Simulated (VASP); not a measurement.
# Ni (I4_1/amd) in VASP: relaxation of cell and atoms with PBEsol

Aim: the relaxation of cell and atoms of Ni with PBEsol.

All numbers are computed with VASP 6.6.1; they aren't measurements. Logs are shortened: lines on timing, memory, paths and dates and some standing lists are left out, and cuts for length are marked.

## (1) The cell of the first run

The structure is tetragonal, space group I4_1/amd (No. 141). The conventional cell has a = 4.382 Å, b = 4.382 Å, c = 2.393 Å, α = 90.00°, β = 90.00°, γ = 90.00°. Within 3.0 Å of Ni (site symmetry -4m2) lie 10 Ni at 2.27 to 2.83 Å.

## (2) Relaxation of cell and atoms, PBEsol

INCAR

```
SYSTEM = Ni
PREC = Accurate ; ENCUT = 600
EDIFF = 1E-6 ; ISMEAR = -1
SIGMA = 0.1 ; LREAL = .FALSE.
LASPH = .TRUE. ; NELM = 100
ALGO = Normal ; ISIF = 3
LWAVE = .FALSE. ; LCHARG = .FALSE.
GGA = PS ; IBRION = 2
NSW = 80 ; EDIFFG = -0.01
ISYM = 0
```

KPOINTS

```
Automatic mesh
0
G
  15 15 10
  0 0 0
```

POSCAR

```
Ni
1.0
   -2.1910720922      2.1910720922      1.1963253623
    2.1910720922     -2.1910720922      1.1963253623
    2.1910720922      2.1910720922     -1.1963253623
Ni
2
Direct
    0.0000000000      0.0000000000      0.0000000000
    0.7500000000      0.2500000000      0.5000000000
```

Potentials or basis: VASP PAW PBE potentials, release 64 (Ni).

The run is started by

```
cat potpaw_PBE.64/Ni/POTCAR > POTCAR
mpirun -np 1 vasp_std > vasp.out
```

OUTCAR:

```text
SYSTEM = Ni
   PREC = Accurate
   ENCUT = 600
   EDIFF = 1E-6
   ISMEAR = -1
   LREAL = .FALSE.
   LASPH = .TRUE.
   NELM = 100
   ISIF = 3
   GGA = PS
   IBRION = 2
   NSW = 80
   EDIFFG = -0.01
   ISYM = 0

 ion  position               nearest neighbor table
   1  0.000  0.000  0.000-   2 2.27   2 2.27   2 2.27   2 2.27   2 2.83   2 2.83   2 2.83   2 2.83

   2  0.750  0.250  0.500-   1 2.27   1 2.27   1 2.27   1 2.27   1 2.83   1 2.83   1 2.83   1 2.83

IMPORTANT INFORMATION: All symmetrisations will be switched off!
NOSYMM: (Re-)initialisation of all symmetry stuff for point group C_1.

----------------------------------------------------------------------------------------

                                     Primitive cell

  volume of cell :      22.9733

  direct lattice vectors                    reciprocal lattice vectors
    -2.191072092  2.191072092  1.196325362     0.000000000  0.228198790  0.417946502
     2.191072092 -2.191072092  1.196325362     0.228198790  0.000000000  0.417946502
     2.191072092  2.191072092 -1.196325362     0.228198790  0.228198790  0.000000000

  length of vectors
     3.321564119  3.321564119  3.321564119     0.476186902  0.476186902  0.322721824

  position of ions in fractional coordinates (direct lattice)
     0.000000000  0.000000000  0.000000000
     0.750000000  0.250000000  0.500000000

  ion indices of the primitive-cell ions
   primitive index   ion index
                 1           1
                 2           2

----------------------------------------------------------------------------------------

 KPOINTS: Automatic mesh

Automatic generation of k-mesh.
 Grid dimensions read from file:
 generate k-points for:   15   15   10

 Generating k-lattice:

  Cartesian coordinates                     Fractional coordinates (reciprocal lattice)
     0.000000000  0.015213253  0.027863100     0.066666667  0.000000000  0.000000000
     0.015213253  0.000000000  0.027863100     0.000000000  0.066666667  0.000000000
     0.022819879  0.022819879  0.000000000     0.000000000  0.000000000  0.100000000

  Length of vectors
     0.031745793  0.031745793  0.032272182

  Shift w.r.t. Gamma in fractional coordinates (k-lattice)
     0.000000000  0.000000000  0.000000000

 -----------------------------------------------------------------------------
|                                                                             |
|           W    W    AA    RRRRR   N    N  II  N    N   GGGG   !!!           |
|           W    W   A  A   R    R  NN   N  II  NN   N  G    G  !!!           |
|           W    W  A    A  R    R  N N  N  II  N N  N  G       !!!           |
|           W WW W  AAAAAA  RRRRR   N  N N  II  N  N N  G  GGG   !            |
|           WW  WW  A    A  R   R   N   NN  II  N   NN  G    G                |
|           W    W  A    A  R    R  N    N  II  N    N   GGGG   !!!           |
|                                                                             |
|     Your reciprocal lattice and k-lattice belong to different lattice       |
|     classes:                                                                |
|                                                                             |
|        The reciprocal lattice is body-centered tetragonal,                  |
|        whereas your k-lattice is base-centered monoclinic.                  |
|                                                                             |
|     Results are often still useful ...                                      |
|                                                                             |
 -----------------------------------------------------------------------------

 WARNING: IBZKPT: internal override: KBLOWUP is changed to .FALSE.
      ... skipping the blow-up phase ...

 Subroutine IBZKPT returns following result:
 ===========================================

 Found   1126 irreducible k-points:

 Following reciprocal coordinates:
            Coordinates               Weight
  0.000000  0.000000  0.000000      1.000000
  0.066667 -0.000000  0.000000      2.000000
  0.133333 -0.000000  0.000000      2.000000
  0.200000  0.000000  0.000000      2.000000
  0.266667 -0.000000  0.000000      2.000000
  0.333333 -0.000000  0.000000      2.000000
[... 16 lines left out ...]
 -0.066667  0.066667  0.000000      2.000000
 -0.000000  0.133333  0.000000      2.000000
 [... further k-points ...]
   k-points           NKPTS =   1126   k-points in BZ     NKDIM =   1126   number of bands    NBANDS=     14
   number of dos      NEDOS =    301   number of ions     NIONS =      2
   total plane-waves  NPLWV =  21952
   dimension x,y,z NGX =    28 NGY =   28 NGZ =   28
   dimension x,y,z NGXF=    56 NGYF=   56 NGZF=   56
   ions per type =               2
   NGX,Y,Z   is equivalent  to a cutoff of  14.01, 14.01, 14.01 a.u.
   NGXF,Y,Z  is equivalent  to a cutoff of  28.03, 28.03, 28.03 a.u.
 SYSTEM =  Ni
   PREC   = accura    normal or accurate (medium, high low for compatibility)
   ISTART =      0    job   : 0-new  1-cont  2-samecut
   ICHARG =      2    charge: 1-file 2-atom 10-const
   ISPIN  =      1    spin polarized calculation?
   LNONCOLLINEAR =      F non collinear calculations
   LSORBIT =      F    spin-orbit coupling
   LASPH  =      T    aspherical Exc in radial PAW
   ENCUT  =  600.0 eV  44.10 Ry    6.64 a.u.   6.63  6.63  6.63*2*pi/ulx,y,z
   NELM   =    100;   NELMIN=  2; NELMDL= -5     # of ELM steps
   EDIFF  = 0.1E-05   stopping-criterion for ELM
   LREAL  =      F    real-space projection
   EDIFFG = -.1E-01   stopping-criterion for IOM
   NSW    =     80    number of steps for IOM
   IBRION =      2    ionic relax: 0-MD 1-quasi-New 2-CG
   NFREE  =      1    steps in history (QN), initial steepest desc. (CG)
   ISIF   =      3    stress and relaxation
   ISYM   =      0    0-nonsym 1-usesym 2-fastsym
   POTIM  = 0.5000    time-step for ionic-motion
   TEBEG  =    0.0;   TEEND  =   0.0 temperature during run
   PSTRESS=    0.0 pullay stress
   NELECT =      20.0000    total number of electrons
   NUPDOWN=      -1.0000    fix difference up-down
   EMIN   =  10.00;   EMAX   =-10.00  energy-range for DOS
   EFERMI =   0.00;   METHOD = LEGACY
   ISMEAR =    -1;   SIGMA  =   0.10  broadening in eV -4-tet -1-fermi 0-gaus
   EFERMI_NEDOS =   21; number of points for ismear=-14 and -15
   IALGO  =     38    algorithm
   IMIX   =      4    mixing-type and parameters
     AMIX     =   0.40;   BMIX     =  1.00
     AMIX_MAG =   1.60;   BMIX_MAG =  1.00
  volume/ion in A,a.u.               =      11.49        77.52
  Fermi-wavevector in a.u.,A,eV,Ry     =   1.563186  2.953993 33.246517  2.443550
  Thomas-Fermi vector in A             =   2.665994
   LORBIT       =      0    0 simple, 1 ext, 2 COOP (PROOUT), +10 PAW based schemes
   GGA     = PS    functional components
   LHFCALC =     F    Hartree Fock is set to
   AEXX    =    0.0000 exact exchange contribution
   IVDW    =     0    specifies the selected vdW correction
   LEPSILON=     F    determine dielectric tensor
   LRPA    =     F    only Hartree local field effects (RPA)
 conjugate gradient relaxation of ions
 non-spin polarized calculation
  energy-cutoff  :      600.00
  volume of cell :       22.97
 maximum number of plane-waves:       788
   NGX = 13   NGY = 13   NGZ = 13

--------------------------------------- Ionic step        1  -------------------------------------------

 number of electron      19.9999993 magnetization

 Free energy of the ion-electron system (eV)
  ---------------------------------------------------
  ext. energy  EPLUGINS =         0.00000000
  ---------------------------------------------------
  free energy    TOTEN  =       -11.31443748 eV

  energy without entropy =      -11.18011422  energy(sigma->0) =      -11.24727585

------------------------ aborting loop because EDIFF is reached ----------------------------------------

  FORCE on cell =-STRESS in cart. coord.  units (eV):
  Direction    XX          YY          ZZ          XY          YZ          ZX
  --------------------------------------------------------------------------------------
  -------------------------------------------------------------------------------------
  Total       -0.3050190     -0.3050183     -0.5947976     -0.0026022     -0.0002802     -0.0002797
  in kB      -21.2723201    -21.2722686    -41.4817577     -0.1814823     -0.0195424     -0.0195072
  external PRESSURE =     -28.0087821 kB  Pullay stress =       0.0000000 kB
[... 129 lines left out ...]
  energy  without entropy=      -11.1868642470  energy(sigma->0) =      -11.25253036

--------------------------------------- Ionic step        5  -------------------------------------------

 number of electron      19.9999993 magnetization

 Free energy of the ion-electron system (eV)
  ---------------------------------------------------
  ext. energy  EPLUGINS =         0.00000000
  ---------------------------------------------------
  free energy    TOTEN  =       -11.31834218 eV

  energy without entropy =      -11.18691484  energy(sigma->0) =      -11.25262851

 E-fermi :   8.6081     XC(G=0): -13.1477

 val. band max:        8.6063899931   @ k =  -0.0667  -0.0667   0.4000
 cond. band min:       8.6086511143   @ k =   0.2000   0.4000   0.2000
 fundamental gap:      0.0022611212
 Fermi energy:         8.6080915332

 k-point     1 :       0.0000    0.0000    0.0000
  band No.  band energies     occupation
      1      -0.0724      2.00000
      2       4.3280      2.00000
      3       5.2206      2.00000
      4       5.5487      2.00000
      5       5.9764      2.00000
      6       7.8104      1.99931
      7       7.8105      1.99931
      8       7.8501      1.99898
      9       7.8502      1.99898
     10       8.7025      0.56016
     11       9.1880      0.00604
     12      14.9623      0.00000
     13      14.9689      0.00000
     14      21.3749      0.00000
[... 375 lines left out ...]
 k-point    24 :      -0.0000    0.1333    0.0000
  band No.  band energies     occupation
      1       0.5804      2.00000
      2       4.5672      2.00000
      3       5.2708      2.00000
      4       5.9538      2.00000
      5       6.1841      2.00000
      6       7.1680      2.00000
      7       7.2904      2.00000
      8       7.7840      1.99947
      9       7.8472      1.99901
     10       8.6344      0.86898
     11       9.0466      0.02463
     12      15.3759      0.00000
     13      15.5169      0.00000
     14      22.2450      0.00000

 [... further k-points ...]
[... 5 lines left out ...]
  --------------------------------------------------------------------------------------
  -------------------------------------------------------------------------------------
  Total        0.0080592      0.0080593     -0.0035443     -0.0039198      0.0001742      0.0001743
  in kB        0.5707720      0.5707778     -0.2510126     -0.2776061      0.0123381      0.0123418
  external PRESSURE =       0.2968457 kB  Pullay stress =       0.0000000 kB
[... 17 lines left out ...]
  FREE ENERGIE OF THE ION-ELECTRON SYSTEM (eV)
  ---------------------------------------------------
  free  energy   TOTEN  =       -11.3183421817 eV

  energy  without entropy=      -11.1869148390  energy(sigma->0) =      -11.25262851

 reached required accuracy - stopping structural energy minimisation
```

Wall time 31 min (1 thread of Oxide Virtual Turin-like, shared host); peak memory 0.48 GiB.

What came out:

```
Free energy                           : -11.3183 eV
Relaxed volume                        : 11.31 Å³/atom
Relaxed cell                          : a = 3.309 Å, b = 3.309 Å, c = 3.309 Å, α = 97.37°, β = 97.37°, γ = 138.04°
Space group after relaxing (to 0.1 Å) : I4_1/amd (No. 141)
Energy gained by relaxing             : 2.0 meV/atom
Ionic steps                           : 5
Pressure after relaxing               : 0.0 GPa
Band gap on the k mesh                : zero (bands 10 and 11 overlap by 0.88 eV)
```

The path:
```csv
step,energy change (eV),largest force (eV/Å),pressure (GPa),volume (Å³)
1,0.0000,0.0008,-2.80,22.97
2,-0.0014,0.0000,2.63,22.31
3,-0.0038,0.0004,0.22,22.60
4,-0.0038,0.0004,0.09,22.61
5,-0.0039,0.0001,0.03,22.62
```

Final structure:
```
Ni
1.0
    -2.18503    2.18502    1.18484
     2.18502   -2.18503    1.18484
     2.18458    2.18458   -1.18486
Ni
2
Direct
  0.00001 0.99999 0.00000
  0.74999 0.25001 0.50000
```

Caveat: the PAW data sets were made with another functional, which shifts forces and pressure a little; the run has no spin polarisation. Spin polarisation is off, so any magnetic state and its effect on volume and gap are missing.
